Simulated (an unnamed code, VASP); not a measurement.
One calculation of TaAs, two programs

The input INCAR:

```
SYSTEM = TaAs
  PREC = Accurate
  ENCUT = 600
  EDIFF = 1E-6
  ISMEAR = 0
  SIGMA = 0.1
  LREAL = .FALSE.
  LASPH = .TRUE.
  NELM = 80
  ALGO = Normal
  ISIF = 3
  LWAVE = .FALSE.
  LCHARG = .FALSE.
  GGA = PS
  IBRION = 2
  NSW = 80
  EDIFFG = -0.05
```

Contents of KPOINTS:

```
Automatic mesh
0
G
  8 8 8
  0 0 0
```

Contents of POSCAR:

```
TaAs
1.0
    0.0000000000      2.4720762332      2.4720762332
    2.4720762332      0.0000000000      2.4720762332
    2.4720762332      2.4720762332      0.0000000000
Ta As
1 1
Direct
    0.5000000000      0.5000000000      0.5000000000
    0.0000000000      0.0000000000      0.0000000000
```

Input for the unnamed code:

```yaml
crystal:
  lattice:
    - [0.0, 2.4720762307, 2.4720762307]
    - [2.4720762307, 0.0, 2.4720762307]
    - [2.4720762307, 2.4720762307, 0.0]
  atoms:
    - { symbol: Ta, position: [0.5, 0.5, 0.5] }
    - { symbol: As, position: [0.0, 0.0, 0.0] }
basis:
  ecutwfc: 420
kpoints:
  mp_grid: { grid: [8, 8, 8] }
hamiltonian:
  xc: pbesol
scf:
  occupations: { method: gaussian, width: 0.1 }
output:
  forces: true
  stress: true
  eigenvalues: true
relax:
  adjacent_minimum: "off"
  f_tol: 0.05
  max_steps: 60
  cell: { stress_tol: 0.5 }
```

Alike in both runs: task relaxation of cell and atoms; functional PBEsol; k mesh 8 × 8 × 8; occupations gaussian, width 0.1 eV; no spin polarisation.

```csv
,VASP,unnamed code
version,VASP 6.6.1,unnamed code
potentials or method,"VASP PAW PBE potentials, release 64 (Ta_pv, As), cutoff 600 eV","scalar-relativistic, plane waves, PAW"
valence electrons in the cell,16,28
```

The unnamed code gave:

```
gap on the k mesh at the Fermi level, each at its own relaxed structure (eV) : none
relaxed volume (Å³/atom)                                                     : 17.65
relaxed cell length with the largest relative difference (Å)                 : 3.682
```

Problem. What did VASP give for the same quantities?

Solution. gap on the k mesh at the Fermi level, each at its own relaxed structure (eV): none; relaxed volume (Å³/atom): 17.71; relaxed cell length with the largest relative difference (Å): 3.687.

VASP's potentials were made for PBE, not for PBEsol. A gap of «none» marks a metal or a gap that the smearing closes. VASP's potentials hold 16 valence electrons a cell and the unnamed code's 28, so a difference there can come from the potentials and not from the codes.

Spin-orbit coupling is off throughout. Noted on VASP's run: the volume moved by over 15 %; too few bands were computed for a metal, which touches its energy and stress.

Cost of the runs:

|  | unnamed code | VASP |
| --- | --- | --- |
| wall time | 4.3 s | not given |
| run on | 2 threads | 1 core |
| processor | Arm Neoverse V2 | Intel Xeon 6975P-C |
| launch command | `dft run input.yaml --threads 2 --pin off --max-ram 5120MiB --backend cpu --events-out ev --progress --plain --runs-dir out` | `mpirun -np 1 vasp_std > vasp.out` |

Each run was timed once on a shared host, so it is rough. The unnamed code's time covers its whole relaxation, of 6 steps. The unnamed code was a development build.
